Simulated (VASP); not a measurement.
# Al (Im-3m) in VASP: further runs

Al is run at these levels: PBEsol; tasks: elastic constants, vibrations by perturbation theory.

Everything below comes from runs of VASP 6.6.1. Logs are shortened: lines on timing, memory, paths and dates and some standing lists are left out, and cuts for length are marked.

## 1. The cell of the first run

Symmetry: Im-3m, No. 229, cubic system. The conventional cell has a = 3.182 Å, b = 3.182 Å, c = 3.182 Å, α = 90.00°, β = 90.00°, γ = 90.00°. Al (site symmetry m-3m) has 14 Al at 2.76 to 3.18 Å within 3.6 Å.

## 2. Elastic constants, PBEsol

File INCAR:

```
SYSTEM = Al
PREC = Accurate
ENCUT = 600
EDIFF = 1E-8
ISMEAR = -1
SIGMA = 0.05
LREAL = .FALSE.
LASPH = .TRUE.
NELM = 60
ALGO = Fast
ISIF = 3
LWAVE = .FALSE.
LCHARG = .TRUE.
GGA = PS
NBANDS = 8
IBRION = 6
NFREE = 2
POTIM = 0.015
NSW = 1
```

File KPOINTS:

```
regular mesh
0
G
  10 10 10
  0 0 0
```

File POSCAR:

```
Al
1.0
   -1.5912186900      1.5912186900      1.5912186900
    1.5912186900     -1.5912186900      1.5912186900
    1.5912186900      1.5912186900     -1.5912186900
Al
1
Direct
    0.0000000000      0.0000000000      0.0000000000
```

Potentials or basis: VASP PAW PBE potentials, release 64 (Al).

Command:

```
> cat potpaw_PBE.64/Al/POTCAR > POTCAR
> mpirun -np 1 vasp_std > vasp.out
```

OUTCAR:

```text
SYSTEM = Al
   PREC = Accurate
   ENCUT = 600
   EDIFF = 1E-8
   ISMEAR = -1
   LREAL = .FALSE.
   LASPH = .TRUE.
   NELM = 60
   ISIF = 3
   GGA = PS
   IBRION = 6
   NFREE = 2
   POTIM = 0.015
   NSW = 1

 ion  position               nearest neighbor table
   1  0.000  0.000  0.000-

  LATTYP: Found a body centered cubic cell.
 ALAT       =     3.1824373800

  Lattice vectors:

 A1 = (  -1.5912186900,   1.5912186900,   1.5912186900)
 A2 = (   1.5912186900,  -1.5912186900,   1.5912186900)
 A3 = (   1.5912186900,   1.5912186900,  -1.5912186900)

Analysis of symmetry for initial positions (statically):
=====================================================================
 Subroutine PRICEL returns:
 Original cell was already a primitive cell.

 Routine SETGRP: Setting up the symmetry group for a
 body centered cubic supercell.

 Subroutine GETGRP returns: Found 48 space group operations
[... 9 lines left out ...]

 Routine SETGRP: Setting up the symmetry group for a
 body centered cubic supercell.

 Subroutine GETGRP returns: Found 48 space group operations
[... 11 lines left out ...]
                                     Primitive cell

  volume of cell :      16.1157

  direct lattice vectors                    reciprocal lattice vectors
    -1.591218690  1.591218690  1.591218690     0.000000000  0.314224565  0.314224565
     1.591218690 -1.591218690  1.591218690     0.314224565  0.000000000  0.314224565
     1.591218690  1.591218690 -1.591218690     0.314224565  0.314224565  0.000000000

  length of vectors
     2.756071617  2.756071617  2.756071617     0.444380641  0.444380641  0.444380641

  position of ions in fractional coordinates (direct lattice)
     0.000000000  0.000000000  0.000000000

  ion indices of the primitive-cell ions
   primitive index   ion index
                 1           1

----------------------------------------------------------------------------------------

 KPOINTS: regular mesh

[... 303 lines left out ...]

 E-fermi :   8.1642     XC(G=0): -10.3463

 val. band max:        8.1138087401   @ k =   0.5000   0.5000   0.4000
 cond. band min:       8.1791929375   @ k =  -0.4000   0.4000   0.2000
 fundamental gap:      0.0653841974
 Fermi energy:         8.1642270087

 k-point     1 :       0.0000    0.0000    0.0000
  band No.  band energies     occupation
      1      -3.0912      2.00000
      2      21.5855      0.00000
      3      21.5855      0.00000
      4      21.5855      0.00000
      5      23.2294      0.00000
      6      23.2294      0.00000
      7      23.2295      0.00000
      8      24.6685      0.00000
[... 243 lines left out ...]
 k-point    24 :      -0.3000    0.3000    0.1000
  band No.  band energies     occupation
      1      -0.1976      2.00000
      2      10.8803      0.00000
      3      15.2160      0.00000
      4      17.6179      0.00000
      5      20.3416      0.00000
      6      21.2768      0.00000
      7      23.8537      0.00000
      8      29.6918      0.00000

 [... further k-points ...]
[... 5 lines left out ...]
  --------------------------------------------------------------------------------------
  -------------------------------------------------------------------------------------
  Total        0.2835760      0.2835760      0.2835760      0.0000000      0.0000000      0.0000000
  in kB       28.1922961     28.1922961     28.1922961      0.0000000      0.0000000      0.0000000
  external PRESSURE =      28.1922961 kB  Pullay stress =       0.0000000 kB
[... 16 lines left out ...]
  FREE ENERGIE OF THE ION-ELECTRON SYSTEM (eV)
  ---------------------------------------------------
  free  energy   TOTEN  =        -4.0054452127 eV

  energy  without entropy=       -4.0027896455  energy(sigma->0) =       -4.00411743

 INTERNAL STRAIN TENSORS FROM STRAINED CELLS
 ============================================

 INTERNAL STRAIN TENSOR FOR ION    1 for displacements in x,y,z  (eV/Angst):
          X           Y           Z          XY          YZ          ZX
  --------------------------------------------------------------------------------
  x     0.00000     0.00000    -0.00000     0.00000     0.00000    -0.00000
  y     0.00000     0.00000    -0.00000     0.00000     0.00000     0.00000
  z     0.00000     0.00000    -0.00000     0.00000    -0.00000    -0.00000

 INTERNAL STRAIN TENSORS FROM DISPLACED ATOMS
 ============================================

 INTERNAL STRAIN TENSOR FOR ION    1 for displacements in x,y,z  (eV/Angst):
          X           Y           Z          XY          YZ          ZX
  --------------------------------------------------------------------------------
  x     0.00000     0.00000     0.00000     0.00000     0.00000     0.00000
  y     0.00000     0.00000     0.00000     0.00000     0.00000     0.00000
  z     0.00000     0.00000     0.00000     0.00000     0.00000     0.00000

 Eigenvectors and eigenvalues of the dynamical matrix
 ----------------------------------------------------

   1 f/i=    0.000000 THz     0.000000 2PiTHz    0.000000 cm-1     0.000000 meV
             X         Y         Z           dx          dy          dz
      0.000000  0.000000  0.000000     0.887217   -0.461353    0.000000

   2 f/i=    0.000000 THz     0.000000 2PiTHz    0.000000 cm-1     0.000000 meV
             X         Y         Z           dx          dy          dz
      0.000000  0.000000  0.000000    -0.461353   -0.887217    0.000000

   3 f/i=    0.000000 THz     0.000000 2PiTHz    0.000000 cm-1     0.000000 meV
             X         Y         Z           dx          dy          dz
      0.000000  0.000000  0.000000     0.000000    0.000000    1.000000

--------------------------------------------------------------------------------------------------------

 ELASTIC MODULI CONTR FROM IONIC RELAXATION (kBar)
 Direction    XX          YY          ZZ          XY          YZ          ZX
 --------------------------------------------------------------------------------
 XX           0.0000      0.0000      0.0000      0.0000      0.0000      0.0000
 YY           0.0000      0.0000      0.0000      0.0000      0.0000      0.0000
 ZZ           0.0000      0.0000      0.0000      0.0000      0.0000      0.0000
 XY           0.0000      0.0000      0.0000      0.0000      0.0000      0.0000
 YZ           0.0000      0.0000      0.0000      0.0000      0.0000      0.0000
 ZX           0.0000      0.0000      0.0000      0.0000      0.0000      0.0000
 --------------------------------------------------------------------------------

 TOTAL ELASTIC MODULI (kBar)
 Direction    XX          YY          ZZ          XY          YZ          ZX
 --------------------------------------------------------------------------------
 XX         839.1872    843.7903    843.7903      0.0000      0.0000      0.0000
 YY         843.7903    839.1872    843.7903      0.0000      0.0000     -0.0000
 ZZ         843.7903    843.7903    839.1872      0.0000     -0.0000     -0.0000
 XY           0.0000      0.0000      0.0000   1347.3504      0.0000     -0.0000
 YZ           0.0000      0.0000     -0.0000      0.0000   1347.3504      0.0000
 ZX           0.0000     -0.0000     -0.0000     -0.0000      0.0000   1347.3504
 --------------------------------------------------------------------------------
```

It took 1.8 min on 1 thread of Intel Xeon 6975P-C, shared host; peak memory 0.2 GiB.

Results:

```yaml
Elastic_constants_C11_C12_C44: 87, 87, 135 GPa
Voigt_bulk_modulus: 87 GPa
```

Elastic tensor in Voigt notation (GPa, in the Cartesian axes of the cell as first typed):
```
 87  87  87   0   0   0
 87  87  87   0   0   0
 87  87  87   0   0   0
  0   0   0 135   0   0
  0   0   0   0 135   0
  0   0   0   0   0 135
```

Clamped-ion elastic tensor (GPa):
```
 87  87  87   0   0   0
 87  87  87   0   0   0
 87  87  87   0   0   0
  0   0   0 135   0   0
  0   0   0   0 135   0
  0   0   0   0   0 135
```

Note on the elastic constants: the cell is under a pressure of 2.8 GPa, the mean of the first three numbers on OUTCAR's first "in kB" line. That line isn't among those quoted here. VASP's IBRION = 6 tables leave the pressure out of the nine constants of the upper-left block (C11, C12, …, C33). This is a convention, and it matters only for a stressed cell: the moduli and the test of stability need the slopes of stress against strain, which include it. So 2.8 GPa was added to those nine, and the others, such as C44, are unchanged. That makes C11 87 GPa in place of 84, and the Voigt bulk modulus 87 GPa in place of 84. The table in the OUTCAR excerpt is as VASP printed it.

Caveat: the cell is under stress, which shifts elastic constants; the elastic tensor has a negative eigenvalue, so either the cell is unstable as it stands or the mesh is too thin; the PAW data sets were made with another functional, which shifts forces and pressure a little.

## 3. Vibrations by perturbation theory, PBEsol

File INCAR:

```
SYSTEM = Al
PREC = Accurate
ENCUT = 520
EDIFF = 1E-8
ISMEAR = -1
SIGMA = 0.05
LREAL = .False.
LASPH = .True.
NELM = 60
ALGO = Normal
ISIF = 2
LWAVE = .False.
LCHARG = .False.
GGA = PS
NBANDS = 8
IBRION = 8
NSW = 1
```

File KPOINTS:

```
Automatic mesh
0
Gamma
  9 9 9
  0 0 0
```

POSCAR is that of step 2.

Potentials or basis: VASP PAW PBE potentials, release 64 (Al).

Command:

```
> cat potpaw_PBE.64/Al/POTCAR > POTCAR
> mpirun -np 1 vasp_std > vasp.out
```

OUTCAR:

```text
SYSTEM = Al
   PREC = Accurate
   ENCUT = 520
   EDIFF = 1E-8
   ISMEAR = -1
   LREAL = .False.
   LASPH = .True.
   NELM = 60
   ISIF = 2
   GGA = PS
   IBRION = 8
   NSW = 1

 ion  position               nearest neighbor table
   1  0.000  0.000  0.000-

  LATTYP: Found a body centered cubic cell.
 ALAT       =     3.1824373800

  Lattice vectors:

 A1 = (  -1.5912186900,   1.5912186900,   1.5912186900)
 A2 = (   1.5912186900,  -1.5912186900,   1.5912186900)
 A3 = (   1.5912186900,   1.5912186900,  -1.5912186900)

Analysis of symmetry for initial positions (statically):
=====================================================================
 Subroutine PRICEL returns:
 Original cell was already a primitive cell.

 Routine SETGRP: Setting up the symmetry group for a
 body centered cubic supercell.

 Subroutine GETGRP returns: Found 48 space group operations
[... 9 lines left out ...]

 Routine SETGRP: Setting up the symmetry group for a
 body centered cubic supercell.

 Subroutine GETGRP returns: Found 48 space group operations
[... 11 lines left out ...]
                                     Primitive cell

  volume of cell :      16.1157

  direct lattice vectors                    reciprocal lattice vectors
    -1.591218690  1.591218690  1.591218690     0.000000000  0.314224565  0.314224565
     1.591218690 -1.591218690  1.591218690     0.314224565  0.000000000  0.314224565
     1.591218690  1.591218690 -1.591218690     0.314224565  0.314224565  0.000000000

  length of vectors
[... 414 lines left out ...]
  energy-cutoff  :      520.00
  volume of cell :       16.12
      direct lattice vectors                 reciprocal lattice vectors
    -1.591218690  1.591218690  1.591218690     0.000000000  0.314224565  0.314224565
     1.591218690 -1.591218690  1.591218690     0.314224565  0.000000000  0.314224565
     1.591218690  1.591218690 -1.591218690     0.314224565  0.314224565  0.000000000

 POSITION                                       TOTAL-FORCE (eV/Angst)
 -----------------------------------------------------------------------------------
      0.00000      0.00000      0.00000        -0.000000      0.000000     -0.000000
 -----------------------------------------------------------------------------------
    total drift:                                0.000000      0.000000     -0.000000

  FREE ENERGIE OF THE ION-ELECTRON SYSTEM (eV)
  ---------------------------------------------------
  free  energy   TOTEN  =        -3.9862354227 eV

  energy  without entropy=       -3.9829778159  energy(sigma->0) =       -3.98460662

[... ionic steps 2 to 3 ...]

--------------------------------------- Ionic step        4  -------------------------------------------

 Free energy of the ion-electron system (eV)
  ---------------------------------------------------
  ---------------------------------------------------
  free energy    TOTEN  =        -0.00271845 eV

  energy without entropy =       -0.00271845

------------------------ aborting loop because EDIFF is reached ----------------------------------------

 INTERNAL STRAIN TENSOR  FOR ION    1  DIRECTION 1   (eV/Angst):
 -----------------------------------------------------------------------------
     0.00872 -0.00000  0.00000
    -0.00000 -0.00215 -0.00000
    -0.00000 -0.00000 -0.00215

 INTERNAL STRAIN TENSOR FOR ION    1 for displacements in x,y,z  (eV/Angst):
          X           Y           Z          XY          YZ          ZX
  --------------------------------------------------------------------------------
  x     0.00000     0.00000     0.00000     0.00000     0.00000     0.00000
  y     0.00000     0.00000     0.00000     0.00000     0.00000     0.00000
  z     0.00000     0.00000     0.00000     0.00000     0.00000     0.00000

 SECOND DERIVATIVES (NOT SYMMETRIZED)
 ------------------------------------
               1X          1Y          1Z
  1X    -0.000094    0.000000    0.000000
  1Y     0.000000   -0.000094   -0.000000
  1Z     0.000000   -0.000000   -0.000094

 Eigenvectors and eigenvalues of the dynamical matrix
 ----------------------------------------------------

   1 f  =    0.029193 THz     0.183427 2PiTHz    0.973786 cm-1     0.120734 meV
             X         Y         Z           dx          dy          dz
      0.000000  0.000000  0.000000     0.407837   -0.913055    0.000000

   2 f  =    0.029193 THz     0.183427 2PiTHz    0.973786 cm-1     0.120734 meV
             X         Y         Z           dx          dy          dz
      0.000000  0.000000  0.000000     0.000000    0.000000    1.000000

   3 f  =    0.029193 THz     0.183427 2PiTHz    0.973786 cm-1     0.120734 meV
             X         Y         Z           dx          dy          dz
      0.000000  0.000000  0.000000    -0.913055   -0.407837    0.000000

--------------------------------------------------------------------------------------------------------

 ELASTIC MODULI CONTR FROM IONIC RELAXATION (kBar)
 Direction    XX          YY          ZZ          XY          YZ          ZX
 --------------------------------------------------------------------------------
 XX           0.0000      0.0000      0.0000      0.0000      0.0000      0.0000
 YY           0.0000      0.0000      0.0000      0.0000      0.0000      0.0000
 ZZ           0.0000      0.0000      0.0000      0.0000      0.0000      0.0000
 XY           0.0000      0.0000      0.0000      0.0000      0.0000      0.0000
 YZ           0.0000      0.0000      0.0000      0.0000      0.0000      0.0000
 ZX           0.0000      0.0000      0.0000      0.0000      0.0000      0.0000
 --------------------------------------------------------------------------------
```

OSZICAR:

```text
N       E                     dE             d eps       ncg     rms          rms(c)
DAV:   1    -0.257607163528E+01   -0.25761E+01   -0.88272E+02   560   0.207E+02
DAV:   2    -0.400865792678E+01   -0.14326E+01   -0.13709E+01   792   0.186E+01
DAV:   3    -0.401620010743E+01   -0.75422E-02   -0.75412E-02   680   0.155E+00
DAV:   4    -0.401621389485E+01   -0.13787E-04   -0.13787E-04   840   0.617E-02
[... 17 lines left out ...]
RMM:   3    -0.276044739172E-02    0.58952E-04   -0.14220E-06  1906   0.676E-03    0.191E-02
RMM:   4    -0.271810853111E-02    0.42339E-04   -0.25466E-06  1878   0.869E-03    0.784E-04
RMM:   5    -0.271828179116E-02   -0.17326E-06   -0.14675E-08  1939   0.795E-04    0.351E-04
RMM:   6    -0.271845152593E-02   -0.16973E-06   -0.55351E-10  1920   0.145E-04    0.267E-05
RMM:   7    -0.271844953060E-02    0.19953E-08   -0.18001E-11  1995   0.130E-05    0.164E-05
 Linear response finished
```

Wall time 15 s (1 thread of Intel Xeon 8259CL, shared host); peak memory 0.13 GiB.

Caveat: the PAW data sets were made with another functional, which shifts forces and pressure a little.

## 4. Elastic constants, PBEsol

File INCAR:

```
SYSTEM = Al
ALGO = Fast ; EDIFF = 1E-8
ENCUT = 600 ; GGA = PS
IBRION = 6 ; ISIF = 3
ISMEAR = -1 ; LASPH = .True.
LCHARG = .False. ; LREAL = .False.
LWAVE = .False. ; NBANDS = 8
NELM = 100 ; NFREE = 2
NSW = 1 ; POTIM = 0.015
PREC = Accurate ; SIGMA = 0.05
```

File KPOINTS:

```
k-points
0
Gamma
  9 9 9
  0 0 0
```

POSCAR is that of step 3.

Command:

```
> cat potpaw_PBE.64/Al/POTCAR > POTCAR
> mpirun -np 1 vasp_std > vasp.out
```

It took 2.5 min on 1 thread of Intel Xeon 8259CL, shared host; peak memory 0.18 GiB.

It converged, with:

* Elastic constants C11, C12, C44: 34, 105, 39 GPa
* Voigt bulk modulus: 81 GPa

Elastic tensor in Voigt notation (GPa, in the Cartesian axes of the cell as first typed):
```
 34 105 105   0   0   0
105  34 105   0   0   0
105 105  34   0   0   0
  0   0   0  39   0   0
  0   0   0   0  39   0
  0   0   0   0   0  39
```

Clamped-ion elastic tensor (GPa):
```
 34 105 105   0   0   0
105  34 105   0   0   0
105 105  34   0   0   0
  0   0   0  39   0   0
  0   0   0   0  39   0
  0   0   0   0   0  39
```

Note on the elastic constants: here the cell is under a pressure of 2.3 GPa, so 2.3 GPa was added to the nine constants of the upper-left block (C11, C12, …, C33). That makes C11 34 GPa in place of 31, and the Voigt bulk modulus 81 GPa in place of 79.

Caveat: the cell is under stress, which shifts elastic constants; the elastic tensor has a negative eigenvalue, so either the cell is unstable as it stands or the mesh is too thin; the PAW data sets were made with another functional, which shifts forces and pressure a little.
